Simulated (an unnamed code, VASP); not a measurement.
**Ta6F in VASP and in the unnamed code**

Contents of INCAR:

```
PREC     = Accurate       # precision mode
ENCUT    = 520            # plane-wave cutoff, eV
EDIFF    = 1E-6           # SCF threshold, eV
ISMEAR   = 0              # smearing method
SIGMA    = 0.1            # smearing width, eV
LREAL    = F              # projectors in reciprocal space
LASPH    = T              # aspherical terms in the spheres
NELM     = 150            # most SCF steps
ALGO     = Normal         # electronic algorithm
ISIF     = 2              # what is computed and relaxed
LWAVE    = F              # write WAVECAR
LCHARG   = F              # write CHGCAR
ISPIN    = 2              # spin polarisation
MAGMOM   = 0 0 0 0 0 0 1  # initial moments
LORBIT   = 11             # projections on sites
LMAXMIX  = 4              # l up to which the mixer works
LDIPOL   = T            
IDIPOL   = 3            
DIPOL    = 0.5 0.5 0.319
GGA      = CA             # functional
NBANDS   = 50             # bands
```

File KPOINTS:

```
regular mesh
0
Gamma
  6 6 1
```

The input POSCAR:

```
Ta6F
1.0
    4.6002247516      0.0000000000      0.0000000000
   -2.3001123758      3.9839114980      0.0000000000
    0.0000000000      0.0000000000     21.4017722141
Ta F
6 1
Direct
    0.6666666667      0.3333333333      0.1869004099
    0.3333333333      0.6666666667      0.2307760729
    0.0000000000      0.0000000000      0.2746517360
    0.6666666667      0.3333333333      0.3157775353
    0.3333333333      0.6666666667      0.3543568624
    0.0000000000      0.0000000000      0.3925736677
    0.7777777778     -0.7777777778      0.4799496094
```

Input for the unnamed code:

```yaml
crystal:
  lattice:
    - [4.6002247516, 0.0, 0.0]
    - [-2.3001123758, 3.983911498, 0.0]
    - [0.0, 0.0, 21.4017722141]
  atoms:
    - { symbol: Ta, position: [0.6666666667, 0.3333333333, 0.1869004099] }
    - { symbol: Ta, position: [0.3333333333, 0.6666666667, 0.2307760729] }
    - { symbol: Ta, position: [0.0, 0.0, 0.274651736] }
    - { symbol: Ta, position: [0.6666666667, 0.3333333333, 0.3157775353] }
    - { symbol: Ta, position: [0.3333333333, 0.6666666667, 0.3543568624] }
    - { symbol: Ta, position: [0.0, 0.0, 0.3925736677] }
    - { symbol: F, position: [0.7777777778, -0.7777777778, 0.4799496094], spin: 1.0 }
basis:
  ecutwfc: 420
kpoints:
  mp_grid: { grid: [6, 6, 1] }
hamiltonian:
  xc: lda
  pseudopotentials: { kind: paw, paw: { folder: soft_1 } }
scf:
  occupations: { method: gaussian, width: 0.1 }
output:
  forces: true
  eigenvalues: true
  populations: true
magnetization:
  spin_polarized: true
efield:
  axis: 3
  dipole_correction: true
  ramp_width: 0.04
```

Alike in both runs: task single point; functional LDA; k mesh 6 × 6 × 1; occupations gaussian, width 0.1 eV; collinear spin.

|  | VASP | unnamed code |
| --- | --- | --- |
| version | VASP 6.6.1 | unnamed code |
| potentials or method | VASP PAW LDA potentials, release 64 (Ta_pv, F) | scalar-relativistic, plane waves, PAW |
| plane-wave cutoff (eV) | 520 | 420 |
| valence electrons in the cell | 73 | 85 |

VASP gave:

- gap on the k mesh at the Fermi level (eV): none
- rms of the force components (eV/Å): 1.273
- net moment per atom (μB): 0.00

Which values does the unnamed code return?

gap on the k mesh at the Fermi level (eV): none; rms of the force components (eV/Å): 1.267; net moment per atom (μB): 0.00.

The unnamed code warns that its potentials were made for another functional, while VASP's fit it. LDA's correlation is that of Perdew and Zunger in VASP and of Perdew and Wang (1992) in the unnamed code. Atom by atom the forces differ by 0.025 eV/Å (rms over components). A gap of «none» marks a metal or a gap that the smearing closes. VASP's potentials hold 73 valence electrons a cell and the unnamed code's 85, so a difference there can come from the potentials and not from the codes. The unnamed code's warnings: seeded moment not kept.

Spin-orbit coupling is off throughout.

How long it took:

- unnamed code: 89 s of wall time on 2 threads of an Arm Neoverse N1, started by `dft run input.yaml --threads 2 --pin off --max-ram 6144MiB --backend cpu --events-out ev --progress --plain --runs-dir out`.

Each run was timed once on a shared host, so it is rough. A run may also have computed things that aren't shown. The unnamed code was a development build. These times show the scale of the cost.
